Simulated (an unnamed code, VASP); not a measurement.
**Cd4SeS3 in VASP and in the unnamed code**

Contents of INCAR:

```
PREC = Accurate
ENCUT = 520
EDIFF = 1E-7
ISMEAR = 0
SIGMA = 0.02
LREAL = F
LASPH = T
NELM = 80
ALGO = Normal
ISIF = 2
LWAVE = F
LCHARG = T
GGA = PS
LELF = T
LVHAR = T
NBANDS = 46
```

File KPOINTS:

```
Automatic mesh
0
Gamma
  6 6 6
```

The input POSCAR:

```
Cd4SeS3
1.0
    5.9919743000      0.0000000000      0.0000000000
    0.0000000000      5.9919743000      0.0000000000
    0.0000000000      0.0000000000      5.9919743000
Cd Se S
4 1 3
Direct
    0.2442710000      0.7557290000      0.2442710000
    0.2442710000      0.2442710000      0.7557290000
    0.7557290000      0.7557290000      0.7557290000
    0.7557290000      0.2442710000      0.2442710000
    0.5000000000      0.5000000000      0.5000000000
    0.5000000000      0.0000000000      0.0000000000
    0.0000000000      0.0000000000      0.5000000000
    0.0000000000      0.5000000000      0.0000000000
```

Input for the unnamed code:

```yaml
crystal:
  lattice:
    - [5.9919743, 0.0, 0.0]
    - [0.0, 5.9919743, 0.0]
    - [0.0, 0.0, 5.9919743]
  atoms:
    - { symbol: Cd, position: [0.244271, 0.755729, 0.244271] }
    - { symbol: Cd, position: [0.244271, 0.244271, 0.755729] }
    - { symbol: Cd, position: [0.755729, 0.755729, 0.755729] }
    - { symbol: Cd, position: [0.755729, 0.244271, 0.244271] }
    - { symbol: Se, position: [0.5, 0.5, 0.5] }
    - { symbol: S, position: [0.5, 0.0, 0.0] }
    - { symbol: S, position: [0.0, 0.0, 0.5] }
    - { symbol: S, position: [0.0, 0.5, 0.0] }
basis:
  ecutwfc: 420
kpoints:
  mp_grid: { grid: [6, 6, 6] }
  band_path:
    path:
      - [[0.0, 0.0, 0.0], [0.0, 0.5, 0.0], [0.5, 0.5, 0.0], [0.0, 0.0, 0.0], [0.5, 0.5, 0.5], [0.0, 0.5, 0.0]]
      - [[0.5, 0.5, 0.5], [0.5, 0.5, 0.0]]
    npoints: 14
hamiltonian:
  xc: pbesol
scf:
  occupations: { method: gaussian, width: 0.02 }
  n_extra_bands: 20
output:
  forces: true
  stress: true
  eigenvalues: true
  populations: true
  dos: { projected: true, de: 0.02, nscf_kmesh: { grid: [9, 9, 9] } }
  bader: true
  write_density: true
  write_potential: true
  elf: true
  volumetric_format: npy
```

Alike in both runs: task single point; functional PBEsol; k mesh 6 × 6 × 6; occupations gaussian, width 0.02 eV; no spin polarisation.

|  | VASP | unnamed code |
| --- | --- | --- |
| version | VASP 6.6.1 | unnamed code |
| potentials or method | VASP PAW PBE potentials, release 64 (Cd, Se, S) | scalar-relativistic, plane waves, PAW |
| plane-wave cutoff (eV) | 520 | 420 |
| valence electrons in the cell | 72 | 114 |

The unnamed code gave:

- gap on the k mesh at the Fermi level (eV): 0.74
- least direct gap on the mesh (eV): 0.74
- pressure (GPa): -2.7
- rms of the force components (eV/Å): 0.004

Q: Estimate VASP's values.

A: gap on the k mesh at the Fermi level (eV): 0.74; least direct gap on the mesh (eV): 0.74; pressure (GPa): -2.4; rms of the force components (eV/Å): 0.004.

VASP's potentials were made for PBE, not for PBEsol. Atom by atom the forces differ by 0.000 eV/Å (rms over components). VASP's potentials hold 72 valence electrons a cell and the unnamed code's 114, so a difference there can come from the potentials and not from the codes.

How long it took:

|  | VASP | unnamed code |
| --- | --- | --- |
| wall time | not given | 67 s |
| run on | 1 core | 4 threads |
| processor | AMD EPYC 7R13 (Zen 3) | Arm Neoverse V1 |
| launch command | `mpirun -np 1 vasp_std > vasp.out` | `dft run input.yaml --threads 4 --pin off --max-ram 8192MiB --backend cpu --events-out ev --progress --plain --runs-dir out` |

Each time is that of a single run on a host shared with other jobs, which can slow it. A time includes anything else that the run computed. The unnamed code was a development build.
